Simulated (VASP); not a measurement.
Runs of VASP 6.6.1 on AlGa3N4. The structure is that of space group R3m (No. 160), or close to it. The cells are those of the table. 

```csv
potentials or basis,cell,cutoff (eV),gap on the mesh (eV),pressure (GPa),largest force (eV/Å)
"VASP PAW LDA potentials, release 64 (Al, Ga_d, N)","a = 4.653 Å, angles 91.7°, 8 atoms",520,1.42,(b),0.22
"VASP PAW LDA potentials, release 64 (Al, Ga_d, N_h)","a = 4.519 Å, angles 82.7°, 8 atoms",1330,0.99,1.3,0.67
"VASP PAW LDA potentials, release 64 (Al, Ga_d, N)","a = 4.671 Å, angles 84.6°, 8 atoms",520,0.92,-18.0,0.22
"VASP PAW LDA potentials, release 64 (Al, Ga_d, N)","a = 4.687 Å, angles 82.7°, 8 atoms",520,(a),-15.3,0.46
"VASP PAW LDA potentials, release 64 (Al, Ga_d, N_h)","a = 4.632 Å, angles 82.7°, 8 atoms",1330,(c),-10.9,0.23
```

Alike in all rows: task single point; level LDA; no spin polarisation; k mesh 6 × 6 × 6; smearing gaussian 0.05 eV.

Question: Fill in the values left out.

Answer: (a) 0.51; (b) -21.0; (c) 0.66.

Caveats: the cell stands under tension (at least some runs); semilocal functionals underestimate gaps, and a narrow one can read as zero (at least some runs).

A k mesh can miss the band edges, and the runs leave out spin-orbit coupling on Ga.

Cost: 5 timed runs behind this (LDA single point; inputs of 8 atoms) took 82 s to 8 min of wall time each (median 1.7 min), on one MPI rank of various AMD EPYC and Intel Xeon processors. Launch command: `mpirun -np 1 vasp_std > vasp.out`. The hosts were shared with other jobs, which can slow a run.
